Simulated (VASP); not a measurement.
## MgSn2O3: single point with PBE

The system is MgSn2O3.

```
Mg Sn O
1.0
     2.95062    1.70354    3.02078
    -2.95062    1.70354    3.02078
     0.00000   -3.40708    3.02078
Mg Sn O
1 2 3
Direct
  0.00000 0.00000 0.00000
  0.68441 0.68441 0.68441
  0.31559 0.31559 0.31559
  0.00000 0.50000 0.00000
  0.50000 0.00000 0.00000
  0.00000 0.00000 0.50000
```

The cell was generated, and may not be a known phase.

```json
{
 "Program": "VASP 6.6.1",
 "Task": "single point",
 "Functional": "PBE",
 "Potentials or basis": "VASP PAW PBE potentials, release 64 (Mg, Sn_d, O)",
 "Cutoff": "520 eV",
 "k mesh": "12 × 12 × 12",
 "Occupations": "gaussian, width 0.02 eV",
 "Spin": "no spin polarisation",
 "Dipole correction": "no",
 "Further INCAR settings": "ALGO = Normal; EDIFF = 1e-06; NBANDS = 33"
}
```

```yaml
Pressure: 0.0 GPa
Largest_force: 0.062 eV/Å
Band_gap_on_the_k_mesh: 0.32 eV
```

Forces on the atoms (eV/Å):
```
Mg   0.000  0.000  0.000
Sn   0.000  0.000 -0.062
Sn   0.000  0.000  0.062
O    0.000  0.000  0.000
O    0.000  0.000  0.000
O    0.000  0.000  0.000
```

Levels at points of the mesh, in eV from the valence-band top:
```tsv
k point	band 20	band 21	band 22	band 23	band 24	band 25	band 26	band 27	band 28	band 29
(0.00, 0.00, 0.00)	-4.41	-3.00	-3.00	-2.69	0.00	0.32	0.32	1.90	3.41	5.14
(0.50, 0.00, 0.00)	-3.89	-3.59	-3.22	-2.84	-2.21	2.12	2.62	3.41	4.06	4.94
(0.50, 0.50, 0.00)	-4.41	-3.56	-2.78	-2.43	-1.78	1.00	2.92	3.18	4.80	5.30
(0.50, 0.50, 0.50)	-3.70	-3.14	-3.14	-2.37	-0.57	1.15	2.95	2.95	3.07	3.07
```

Wall time 7 min on 1 thread of Intel(R) Xeon(R) Platinum 8259CL CPU @ 2.50GHz (Skylake/Cascade Lake), on a shared host, peak memory 0.57 GiB.

Caveat: semilocal functionals underestimate gaps, and a narrow one can read as zero; spin-orbit coupling is left out, which moves the levels of the heavy elements. A k mesh can miss the band edges.
